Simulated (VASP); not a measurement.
# Ti7Al24 (a cell with a defect) in VASP: a series of runs

Runs on Ti7Al24 (a cell with a defect). Level: PBE. Tasks: single point, relaxation of the atoms.

All numbers are computed with VASP 6.6.1; they aren't measurements. Logs are shortened: lines on timing, memory, paths and dates and some standing lists are left out, and cuts for length are marked.

### 1 The cell of the first run

The cell holds a defect, 31 atoms: a = 7.690 Å, b = 7.690 Å, c = 8.624 Å, α = 90.00°, β = 90.00°, γ = 90.00°.

### 2 Single point, PBE

INCAR reads:

```
ALGO = Normal
EDIFF = 1E-6
ENCUT = 400
GGA = PE
GGA_COMPAT = F
ISIF = 2
ISMEAR = 1
LASPH = T
LCHARG = F
LREAL = Auto
LWAVE = F
NBANDS = 99
NELM = 120
PREC = Accurate
SIGMA = 0.1
```

KPOINTS reads:

```
k-points
0
Gamma
  1 1 1
```

POSCAR reads:

```
Ti7Al24
1.0
    7.6895028900      0.0000000000      0.0000000000
    0.0000000000      7.6895028900      0.0000000000
    0.0000000000      0.0000000000      8.6237151300
Ti Al
7 24
Direct
    0.0026837709     -0.0016573148     -0.0000793748
    0.0026681031      0.5037829761     -0.0000571631
    0.2499683135      0.2510804037      0.4999283195
    0.4972387990     -0.0016431343     -0.0000506928
    0.7499655757      0.2510663858      0.4999373957
    0.4972536348      0.5037689284     -0.0000755232
    0.7499661971      0.7510801311      0.4999289654
    0.0063374480     -0.0052939958      0.4999299555
    0.2499550324      0.2510675034     -0.0000632761
   -0.0045515562      0.2510835745      0.2490202929
    0.2499576290      0.0120305386      0.7491778854
   -0.0045864147      0.2510558269      0.7508343000
    0.2499649071      0.0120463688      0.2506870166
    0.0063221128      0.5074411714      0.4999380415
    0.2499677797      0.7510556643     -0.0000697878
   -0.0109707134      0.7510634089      0.2506884973
    0.2499479687      0.4901086347      0.7491675012
   -0.0110130805      0.7510772730      0.7491546361
    0.2499839862      0.4901045280      0.2507011200
    0.4935961776     -0.0052931833      0.4999504505
    0.7499665656      0.2510614158     -0.0000620345
    0.5045124655      0.2510638443      0.2490264624
    0.7499575908      0.0055865823      0.7508494697
    0.5044792552      0.2510784577      0.7508548600
    0.7499679726      0.0055870365      0.2490342075
    0.4936082885      0.5074384444      0.4999367422
    0.7499569339      0.7510630740     -0.0000786784
    0.5109267635      0.7510744074      0.2507011225
    0.7499324565      0.4965452237      0.7508418640
    0.5109058119      0.7510573111      0.7491443291
    0.7499872225      0.4965555629      0.2490229862
```

Potentials or basis: VASP PAW PBE potentials, release 64 (Ti_sv, Al).

Launch:

```sh
$ cat potpaw_PBE.64/Ti_sv/POTCAR potpaw_PBE.64/Al/POTCAR > POTCAR
$ mpirun -np 1 vasp_gam > vasp.out
```

OUTCAR:

```text
EDIFF = 1E-6
   ENCUT = 400
   GGA = PE
   ISIF = 2
   ISMEAR = 1
   LASPH = T
   LREAL = Auto
   NELM = 120
   PREC = Accurate

 ion  position               nearest neighbor table
   1  0.003  0.998  1.000-  15 2.69   9 2.72  27 2.72  21 2.75  11 2.88  18 2.88  16 2.88  13 2.88
                            23 2.90  12 2.90  25 2.90  10 2.90
   2  0.003  0.504  1.000-  15 2.69  27 2.72   9 2.72  21 2.75  16 2.88  17 2.88  19 2.88  18 2.88
                            31 2.90  10 2.90  29 2.90  12 2.90
   3  0.250  0.251  0.500-  26 2.72  20 2.72   8 2.72  14 2.72  19 2.83  17 2.83  13 2.83  11 2.83
                            10 2.92  24 2.92  22 2.92  12 2.92
   4  0.497  0.998  1.000-  15 2.69   9 2.72  27 2.72  21 2.75  13 2.88  28 2.88  11 2.88  30 2.88
                            22 2.90  25 2.90  24 2.90  23 2.90
   5  0.750  0.251  0.500-  20 2.79  26 2.79  14 2.79   8 2.79  12 2.87  22 2.87  25 2.87  29 2.87
                            23 2.87  10 2.87  31 2.87  24 2.87
   6  0.497  0.504  1.000-  15 2.69  27 2.72   9 2.72  21 2.75  19 2.88  17 2.88  30 2.88  28 2.88
                            24 2.90  29 2.90  22 2.90  31 2.90
   7  0.750  0.751  0.500-  14 2.72  20 2.72   8 2.72  26 2.72  18 2.83  28 2.83  30 2.83  16 2.83
                            25 2.92  23 2.92  31 2.92  29 2.92
   8  0.006  0.995  0.500-   7 2.72   3 2.72   5 2.79  18 2.85  11 2.85  13 2.85  16 2.85  12 2.93
                            25 2.93  10 2.93  23 2.93
   9  0.250  0.251  1.000-   4 2.72   1 2.72   6 2.72   2 2.72  13 2.84  11 2.84  19 2.84  17 2.84
                            10 2.91  24 2.91  12 2.91  22 2.91
  10  0.995  0.251  0.249-  31 2.67  25 2.67  13 2.68  19 2.68  21 2.86   5 2.87   2 2.90   1 2.90
                             9 2.91   3 2.92  14 2.93   8 2.93
  11  0.250  0.012  0.749-  24 2.69  12 2.69   3 2.83  30 2.84  18 2.84   9 2.84  20 2.85   8 2.85
                             1 2.88   4 2.88  15 2.95
[... 23 lines left out ...]
                            27 2.91   7 2.92  20 2.93   8 2.93
  24  0.504  0.251  0.751-  29 2.67  23 2.67  17 2.69  11 2.69  21 2.86   5 2.87   6 2.90   4 2.90
                             9 2.91   3 2.92  20 2.93  26 2.93
  25  0.750  0.006  0.249-  22 2.67  10 2.67  28 2.68  16 2.69  21 2.86   5 2.87   4 2.90   1 2.90
                            27 2.91   7 2.92   8 2.93  20 2.93
  26  0.494  0.507  0.500-   3 2.72   7 2.72   5 2.79  30 2.85  19 2.85  28 2.85  17 2.85  29 2.93
                            24 2.93  22 2.93  31 2.93
  27  0.750  0.751  1.000-   2 2.72   6 2.72   1 2.72   4 2.72  18 2.84  28 2.84  30 2.84  16 2.84
                            23 2.91  29 2.91  31 2.91  25 2.91
  28  0.511  0.751  0.251-  25 2.68  31 2.69   7 2.83  19 2.84  13 2.84  27 2.84  26 2.85  20 2.85
                             4 2.88   6 2.88  15 2.95
  29  0.750  0.497  0.751-  24 2.67  12 2.67  30 2.68  18 2.69  21 2.86   5 2.87   6 2.90   2 2.90
                            27 2.91   7 2.92  26 2.93  14 2.93
  30  0.511  0.751  0.749-  29 2.68  23 2.69   7 2.83  17 2.84  11 2.84  27 2.84  26 2.85  20 2.85
                             6 2.88   4 2.88  15 2.95
  31  0.750  0.497  0.249-  10 2.67  22 2.67  16 2.68  28 2.69  21 2.86   5 2.87   2 2.90   6 2.90
                            27 2.91   7 2.92  14 2.93  26 2.93

  LATTYP: Found a simple tetragonal cell.
 ALAT       =     7.6895028900
 C/A-ratio  =     1.1214918901

  Lattice vectors:

 A1 = (   7.6895028900,   0.0000000000,   0.0000000000)
 A2 = (   0.0000000000,   7.6895028900,   0.0000000000)
 A3 = (   0.0000000000,   0.0000000000,   8.6237151300)

Analysis of symmetry for initial positions (statically):
=====================================================================
 Subroutine PRICEL returns:
 Original cell was already a primitive cell.

 Routine SETGRP: Setting up the symmetry group for a
 simple tetragonal supercell.

 Subroutine GETGRP returns: Found  1 space group operations
 (whereof  1 operations were pure point group operations)
 out of a pool of 16 trial point group operations.

The static configuration has the point symmetry C_1 .

Analysis of symmetry for dynamics (positions and initial velocities):
=====================================================================
 Subroutine PRICEL returns:
 Original cell was already a primitive cell.

 Routine SETGRP: Setting up the symmetry group for a
 simple tetragonal supercell.

 Subroutine GETGRP returns: Found  1 space group operations
 (whereof  1 operations were pure point group operations)
 out of a pool of 16 trial point group operations.

The dynamic configuration has the point symmetry C_1 .

 Subroutine INISYM returns: Found  1 space group operations
 (whereof  1 operations are pure point group operations),
 and found     1 'primitive' translations

----------------------------------------------------------------------------------------

                                     Primitive cell

  volume of cell :     509.9069

  direct lattice vectors                    reciprocal lattice vectors
     7.689502890  0.000000000  0.000000000     0.130047418  0.000000000  0.000000000
     0.000000000  7.689502890  0.000000000     0.000000000  0.130047418  0.000000000
     0.000000000  0.000000000  8.623715130     0.000000000  0.000000000  0.115959303

  length of vectors
     7.689502890  7.689502890  8.623715130     0.130047418  0.130047418  0.115959303

  position of ions in fractional coordinates (direct lattice)
     0.002683771  0.998342685  0.999920625
     0.002668103  0.503782976  0.999942837
     0.249968313  0.251080404  0.499928320
     0.497238799  0.998356866  0.999949307
     0.749965576  0.251066386  0.499937396
     0.497253635  0.503768928  0.999924477
[... 23 lines left out ...]
     0.510905812  0.751057311  0.749144329
     0.749987223  0.496555563  0.249022986

  ion indices of the primitive-cell ions
   primitive index   ion index
                 1           1
                 2           2
                 3           3
                 4           4
                 5           5
                 6           6
[... 23 lines left out ...]
                30          30
                31          31

----------------------------------------------------------------------------------------

 KPOINTS: k-points

Automatic generation of k-mesh.
 Grid dimensions read from file:
 generate k-points for:    1    1    1

 Generating k-lattice:

  Cartesian coordinates                     Fractional coordinates (reciprocal lattice)
     0.130047418  0.000000000  0.000000000     1.000000000  0.000000000  0.000000000
     0.000000000  0.130047418  0.000000000     0.000000000  1.000000000  0.000000000
     0.000000000  0.000000000  0.115959303     0.000000000  0.000000000  1.000000000

  Length of vectors
     0.130047418  0.130047418  0.115959303

  Shift w.r.t. Gamma in fractional coordinates (k-lattice)
     0.000000000  0.000000000  0.000000000

 Subroutine IBZKPT returns following result:
 ===========================================

 Found      1 irreducible k-points:

 Following reciprocal coordinates:
            Coordinates               Weight
  0.000000  0.000000  0.000000      1.000000
   k-points           NKPTS =      1   k-points in BZ     NKDIM =      1   number of bands    NBANDS=     99
   number of dos      NEDOS =    301   number of ions     NIONS =     31
   total plane-waves  NPLWV = 140000
   dimension x,y,z NGX =    50 NGY =   50 NGZ =   56
   dimension x,y,z NGXF=   100 NGYF=  100 NGZF=  112
   ions per type =               7  24
   NGX,Y,Z   is equivalent  to a cutoff of  10.81, 10.81, 10.80 a.u.
   NGXF,Y,Z  is equivalent  to a cutoff of  21.62, 21.62, 21.59 a.u.
 SYSTEM =  unknown system
   PREC   = accura    normal or accurate (medium, high low for compatibility)
   ISTART =      0    job   : 0-new  1-cont  2-samecut
   ICHARG =      2    charge: 1-file 2-atom 10-const
   ISPIN  =      1    spin polarized calculation?
   LNONCOLLINEAR =      F non collinear calculations
   LSORBIT =      F    spin-orbit coupling
   LASPH  =      T    aspherical Exc in radial PAW
   ENCUT  =  400.0 eV  29.40 Ry    5.42 a.u.  12.54 12.54 14.06*2*pi/ulx,y,z
   NELM   =    120;   NELMIN=  2; NELMDL= -5     # of ELM steps
   EDIFF  = 0.1E-05   stopping-criterion for ELM
   LREAL  =      T    real-space projection
   EDIFFG = 0.1E-04   stopping-criterion for IOM
   NSW    =      0    number of steps for IOM
[... 5 lines left out ...]
   TEBEG  =    0.0;   TEEND  =   0.0 temperature during run
   PSTRESS=    0.0 pullay stress
   NELECT =     156.0000    total number of electrons
   NUPDOWN=      -1.0000    fix difference up-down
   EMIN   =  10.00;   EMAX   =-10.00  energy-range for DOS
   EFERMI =   0.00;   METHOD = LEGACY
   ISMEAR =     1;   SIGMA  =   0.10  broadening in eV -4-tet -1-fermi 0-gaus
   EFERMI_NEDOS =   21; number of points for ismear=-14 and -15
   IALGO  =     38    algorithm
   IMIX   =      4    mixing-type and parameters
     AMIX     =   0.40;   BMIX     =  1.00
     AMIX_MAG =   1.60;   BMIX_MAG =  1.00
  volume/ion in A,a.u.               =      16.45       111.00
  Fermi-wavevector in a.u.,A,eV,Ry     =   1.103111  2.084578 16.556315  1.216855
  Thomas-Fermi vector in A             =   2.239565
   LORBIT       =      0    0 simple, 1 ext, 2 COOP (PROOUT), +10 PAW based schemes
   GGA     = PE    functional components
   LHFCALC =     F    Hartree Fock is set to
   AEXX    =    0.0000 exact exchange contribution
   IVDW    =     0    specifies the selected vdW correction
   LEPSILON=     F    determine dielectric tensor
   LRPA    =     F    only Hartree local field effects (RPA)
 non-spin polarized calculation
 Methfessel and Paxton  Order N= 1 SIGMA  =   0.10
  energy-cutoff  :      400.00
  volume of cell :      509.91
 maximum number of plane-waves:      4643
 NGX is ok and might be reduce to    50
   NGX = 25   NGY = 25   NGZ = 29

 number of electron     156.0000012 magnetization

 Free energy of the ion-electron system (eV)
  ---------------------------------------------------
  ext. energy  EPLUGINS =         0.00000000
  ---------------------------------------------------
  free energy    TOTEN  =      -151.92409058 eV

  energy without entropy =     -151.90249125  energy(sigma->0) =     -151.91689080

 E-fermi :   8.0975     XC(G=0): -10.5125

 val. band max:        8.0664944256   @ k =   0.0000   0.0000   0.0000
 cond. band min:       8.1259558764   @ k =   0.0000   0.0000   0.0000
 fundamental gap:      0.0594614508
 Fermi energy:         8.0974995544

 k-point     1 :       0.0000    0.0000    0.0000
  band No.  band energies     occupation
      1     -48.4878      2.00000
      2     -48.4865      2.00000
      3     -48.4863      2.00000
      4     -48.4851      2.00000
      5     -48.3529      2.00000
      6     -48.3525      2.00000
[... 82 lines left out ...]
     89       9.7905     -0.00000
     90       9.7906     -0.00000
 [bands above 90 left out]

------------------------ aborting loop because EDIFF is reached ----------------------------------------

  FORCE on cell =-STRESS in cart. coord.  units (eV):
  Direction    XX          YY          ZZ          XY          YZ          ZX
  --------------------------------------------------------------------------------------
  -------------------------------------------------------------------------------------
  Total       -6.0095012     -6.0252595      2.9167831      0.0013274      0.0013746      0.0000046
  in kB      -18.8824384    -18.9319525      9.1648168      0.0041710      0.0043191      0.0000146
  external PRESSURE =      -9.5498580 kB  Pullay stress =       0.0000000 kB

 VOLUME and BASIS-vectors are now :
 -----------------------------------------------------------------------------
  energy-cutoff  :      400.00
  volume of cell :      509.91
      direct lattice vectors                 reciprocal lattice vectors
     7.689502890  0.000000000  0.000000000     0.130047418  0.000000000  0.000000000
     0.000000000  7.689502890  0.000000000     0.000000000  0.130047418  0.000000000
     0.000000000  0.000000000  8.623715130     0.000000000  0.000000000  0.115959303

 POSITION                                       TOTAL-FORCE (eV/Angst)
 -----------------------------------------------------------------------------------
      0.02064      7.67676      8.62303         0.001563     -0.001832      0.000047
      0.02052      3.87384      8.62322         0.004486      0.002389     -0.000950
      1.92213      1.93068      4.31124        -0.000058     -0.000414      0.000453
      3.82352      7.67687      8.62328        -0.001900     -0.002641     -0.001235
      5.76686      1.93058      4.31132         0.000082     -0.000048     -0.000237
      3.82363      3.87373      8.62306        -0.004249      0.002565     -0.000312
[... 23 lines left out ...]
      3.92861      5.77526      6.46041        -0.010762      0.000591      0.006976
      5.76703      3.81827      2.14750        -0.001272      0.006050     -0.012450
 -----------------------------------------------------------------------------------
    total drift:                                0.001655     -0.011083     -0.001553

  FREE ENERGIE OF THE ION-ELECTRON SYSTEM (eV)
  ---------------------------------------------------
  free  energy   TOTEN  =      -151.9240905750 eV

  energy  without entropy=     -151.9024912469  energy(sigma->0) =     -151.91689080
```

Wall time 94 s (1 thread of Intel Xeon 8481C, shared host); peak memory 0.33 GiB.

Results:

* Free energy: -151.9241 eV
* Pressure: -1.0 GPa
* Largest force: 0.017 eV/Å

Forces on the atoms (eV/Å):
```
Ti   0.002 -0.002  0.000
Ti   0.004  0.002 -0.001
Ti   0.000  0.000  0.000
Ti  -0.002 -0.003 -0.001
Ti   0.000  0.000  0.000
Ti  -0.004  0.003  0.000
Ti   0.000 -0.001  0.000
Al   0.012 -0.011  0.000
Al   0.001 -0.001  0.000
Al   0.005  0.000 -0.012
Al   0.001 -0.010  0.005
Al   0.007  0.001  0.012
Al   0.001 -0.011 -0.005
Al   0.013  0.011  0.000
Al   0.001 -0.001  0.000
Al   0.010  0.000 -0.005
Al   0.001  0.010  0.006
Al   0.011 -0.001  0.006
Al   0.000  0.011 -0.005
Al  -0.012 -0.011 -0.001
Al  -0.001 -0.001  0.000
Al  -0.007  0.001 -0.012
Al  -0.001 -0.005  0.013
Al  -0.006  0.000  0.012
Al   0.000 -0.005 -0.013
Al  -0.013  0.011  0.000
Al  -0.001  0.000  0.001
Al  -0.011  0.000 -0.006
Al   0.001  0.006  0.013
Al  -0.011  0.001  0.007
Al  -0.001  0.006 -0.012
```

Caveat: the k points lie up to 0.82 Å⁻¹ apart, too coarse for converged energies, forces and pressures.

(Part 1 of 4 ends here.)
